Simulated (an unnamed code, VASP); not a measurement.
**Mg: VASP beside the unnamed code**

```
CELL_PARAMETERS angstrom
3.16550 0.00000 0.00000
-1.58275 2.74141 0.00000
0.00000 0.00000 13.61605
ATOMIC_POSITIONS crystal
Mg 0.00000 0.00000 0.88597
Mg 0.66667 0.33333 0.69062
Mg 0.00000 0.00000 0.50000
Mg 0.66667 0.33333 0.30938
Mg 0.00000 0.00000 0.11403
```

Alike in both runs: functional PBE; k mesh 6 × 6 × 2; occupations gaussian, width 0.1 eV; no spin polarisation.

The unnamed code relaxed the structure, and its values are those at the end. VASP's run is a single point on that final structure, the one shown.

|  | VASP | unnamed code |
| --- | --- | --- |
| version | VASP 6.6.1 | unnamed code |
| potentials or method | VASP PAW PBE potentials, release 64 (Mg), cutoff 600 eV | scalar-relativistic, plane waves, PAW |
| valence electrons in the cell | 10 | 50 |

VASP gave:

- gap on the k mesh at the Fermi level (eV): none
- pressure (GPa): -0.1

Task: Which values does the unnamed code return?

Result: gap on the k mesh at the Fermi level (eV): none; pressure (GPa): 0.0.

A gap of «none» marks a metal or a gap that the smearing closes. With one functional, cell and mesh, what is left measures potentials, basis and numerics. VASP's potentials hold 10 valence electrons a cell and the unnamed code's 50, so a difference there can come from the potentials and not from the codes.

The k mesh is coarse, so the values compare programs but aren't converged.

Time and hardware:

- unnamed code: 14 s of wall time on 2 threads of an AMD EPYC 9R14 (Zen 4), started by `dft run input.yaml --threads 2 --pin off --max-ram 5120MiB --backend cpu --events-out ev --progress --plain --runs-dir out`.

Each run was timed once on a shared host, so it is rough. The unnamed code's time covers its whole relaxation, of 11 steps. The unnamed code was a development build. These times show the scale of the cost.
